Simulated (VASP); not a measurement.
Input of a VASP 6.6.1 run:

The input POSCAR:

```
Al16CN16
1.0
    6.2595139100      0.0000000600      0.0000000000
   -3.1297570100      5.4208980300      0.0000000000
    0.0000000000      0.0000000000     10.0348065900
Al N C
16 16 1
Direct
    0.2896716800      0.1577540600      0.2541128400
    0.1719833500      0.3251365200      0.4998092500
    0.3331994400      0.1589893400      0.7502234900
    0.1796156100      0.3525889500      0.9936734700
    0.3399483300      0.6884607500      0.2495591900
    0.1707015700      0.8131408500      0.5060078100
    0.3441005900      0.6668142600      0.7490577500
    0.1691706300      0.8393773000      0.9987604800
    0.8534332600      0.2294950100      0.2231682600
    0.6536089800      0.2899016300      0.5040811400
    0.8365879500      0.1598882900      0.7516694200
    0.6628370600      0.3479889600      0.9993213900
    0.8432677400      0.6758406800      0.2694656700
    0.6734461800      0.7940628000      0.4954029700
    0.8364771000      0.6569338600      0.7471854500
    0.6807827600      0.8531117400      0.9998948800
    0.3262869400      0.1474817500      0.4440702500
    0.1851737000      0.3711918200      0.1786756200
    0.3316971100      0.1736514300      0.9382183400
    0.1699261100      0.3282449800      0.6888008500
    0.3400939800      0.6565119800      0.4394101700
    0.1621926500      0.8338384200      0.1865847000
    0.3479901800      0.6859403600      0.9376115600
    0.1734072000      0.8255936500      0.6936116600
    0.8337905500      0.1477582500      0.4259792400
    0.6504576100      0.3565256400      0.1899330100
    0.8402999400      0.1862417000      0.9408458900
    0.6655208300      0.3151795300      0.6932319500
    0.8402772700      0.6129409400      0.4583982100
    0.6675444400      0.8803533100      0.1899513900
    0.8355119500      0.6788402300      0.9373894700
    0.6763414600      0.8269485600      0.6860909300
   -0.1501244300     -0.0334221800      0.3271328500
```

Contents of INCAR.step1:

```
ALGO     = Normal         # electronic algorithm
EDIFF    = 1E-5           # SCF threshold, eV
ENCUT    = 520            # plane-wave cutoff, eV
GGA      = PE             # functional
GGA_COMPAT= False        
ISIF     = 2              # what is computed and relaxed
ISMEAR   = -1             # smearing method
ISYM     = -1           
LASPH    = True           # aspherical terms in the spheres
LREAL    = Auto         
LWAVE    = True           # write WAVECAR
NBANDS   = 88             # bands
NELM     = 120            # most SCF steps
PREC     = Accurate       # precision mode
SIGMA    = 0.01           # smearing width, eV
```

INCAR.step2

```
ALGO     = Normal         # electronic algorithm
EDIFF    = 1E-6           # SCF threshold, eV
ENCUT    = 520            # plane-wave cutoff, eV
GGA      = PE             # functional
GGA_COMPAT= False        
HFSCREEN = 0.2079         # screening, 1/A
ISIF     = 2              # what is computed and relaxed
ISMEAR   = -1             # smearing method
ISTART   = 1            
ISYM     = -1           
LASPH    = True           # aspherical terms in the spheres
LCHARG   = True           # write CHGCAR
LELF     = True           # ELF
LHFCALC  = True           # exact exchange
LREAL    = Auto         
LVHAR    = True         
LWAVE    = False          # write WAVECAR
NBANDS   = 88             # bands
NELM     = 120            # most SCF steps
PREC     = Accurate       # precision mode
PRECFOCK = Fast         
SIGMA    = 0.01           # smearing width, eV
```

KPOINTS

```
explicit points
1
Reciprocal
  0.25000000   0.25000000   0.25000000 1
```

Potentials or basis: VASP PAW PBE potentials, release 64 (Al, N, C).

Run with:

```bash
$ cat potpaw_PBE.64/Al/POTCAR potpaw_PBE.64/N/POTCAR potpaw_PBE.64/C/POTCAR > POTCAR
$ cp INCAR.step1 INCAR
$ mpirun -np 1 vasp_std > vasp.out
$ cp INCAR.step2 INCAR
$ mpirun -np 1 vasp_std > vasp.out
```

Question: What does it give for the largest force?

Answer: 0.208 eV/Å.

Question: What does it give for the band gap on the k mesh?

Answer: 4.24 eV.

Question: Predict the pressure.

Answer: -2.5 GPa.

Stress tensor (GPa, compression positive):
```
-2.83 -5.36  2.36
-5.36 -4.56 -5.03
 2.36 -5.03 -0.08
```

Caveat: the PAW data sets were made with another functional, which shifts forces and pressure a little.

The HSE06 single point behind this (33 atoms in its input) took 10 min (wall time) on one MPI rank of Intel Xeon 8259CL. The host was shared with other jobs, which can slow a run.
